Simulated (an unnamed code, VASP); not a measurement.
## GeSO: VASP beside the unnamed code

```
Ge O S
1.0
     3.08846    0.00000    0.00000
    -1.54423    2.67468    0.00000
     0.00000    0.00000   29.01432
Ge O S
1 1 1
Direct
  0.33333 0.66667 0.31615
  0.66667 0.33333 0.35242
  0.66667 0.33333 0.26200
```

Alike in both runs: task single point; functional r2SCAN; k mesh 12 × 12 × 1; occupations fermi-dirac, width 0.02 eV; no spin polarisation.

|  | VASP | unnamed code |
| --- | --- | --- |
| version | VASP 6.6.1 | unnamed code |
| potentials or method | VASP PAW PBE potentials, release 64 (Ge_d, O, S) | plane waves, PAW |
| plane-wave cutoff (eV) | 520 | 500 |
| valence electrons in the cell | 26 | 26 |

|  | VASP | unnamed code | unnamed code less VASP |
| --- | --- | --- | --- |
| rms of the force components (eV/Å) | 0.015 | 0.000 | -0.0143 |

VASP's potentials were made for PBE, not for r2SCAN. Atom by atom the forces differ by 0.015 eV/Å (rms over components).

Run times:

|  | VASP | unnamed code |
| --- | --- | --- |
| wall time | not given | 6.7 s |
| run on | 1 core | 4 threads |
| processor | Intel Xeon Platinum 8488C (Sapphire Rapids) | Intel Xeon Platinum 8488C (Sapphire Rapids) |
| launch command | `mpirun -np 1 vasp_std > vasp.out` | `dft run input.yaml --threads 4 --pin off --max-ram 5529MiB --backend cpu --events-out ev --progress --plain --runs-dir out` |

Each time is that of a single run on a host shared with other jobs, which can slow it. A time includes anything else that the run computed. The unnamed code was a development build. These times show the scale of the cost.
